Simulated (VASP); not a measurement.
Set up this calculation in VASP 6.6.1, as the native input.

| Item | Value |
| --- | --- |
| Task | single point |
| Functional | PBE |
| Potentials or basis | VASP PAW PBE potentials, release 64 (Mg_sv, O) |
| Cutoff | 840 eV |
| k mesh | 10 × 10 × 10 |
| Occupations | gaussian, width 0.02 eV |
| Spin | no spin polarisation |
| Dipole correction | no |
| Further INCAR settings | ALGO = Normal; EDIFF = 1e-06; NBANDS = 15 |

The structure of MgO lies in POSCAR:

```
MgO
1.0
    0.0000000000      2.1270056501      2.1270056501
    2.1270056501      0.0000000000      2.1270056501
    2.1270056501      2.1270056501      0.0000000000
Mg O
1 1
Direct
    0.0000000000      0.0000000000      0.0000000000
    0.5000000000      0.5000000000      0.5000000000
```

The input as run:

INCAR

```
SYSTEM = MgO
PREC     = Accurate       ! precision mode
ENCUT    = 840            ! plane-wave cutoff, eV
EDIFF    = 1E-6           ! SCF threshold, eV
ISMEAR   = 0              ! smearing method
SIGMA    = 0.02           ! smearing width, eV
LREAL    = .False.        ! projectors in reciprocal space
LASPH    = .True.         ! aspherical terms in the spheres
NELM     = 120            ! most SCF steps
ALGO     = Normal         ! electronic algorithm
ISIF     = 2              ! what is computed and relaxed
LWAVE    = .False.        ! write WAVECAR
LCHARG   = .False.        ! write CHGCAR
GGA      = PE             ! functional
NBANDS   = 15             ! bands
GGA_COMPAT= .False.
```

KPOINTS

```
regular mesh
0
Gamma
  10 10 10
  0 0 0
```

Potentials or basis: VASP PAW PBE potentials, release 64 (Mg_sv, O).

Launch:

```bash
$ cat potpaw_PBE.64/Mg_sv/POTCAR potpaw_PBE.64/O/POTCAR > POTCAR
$ mpirun -np 1 vasp_std > vasp.out
```

Results of the run:

```json
{"Pressure": "0.0 GPa", "Band gap on the k mesh": "4.46 eV"}
```

Run time: 17 s on 1 thread of AMD EPYC 7R13 Processor (Zen 3), on a shared host, peak memory 0.14 GiB.
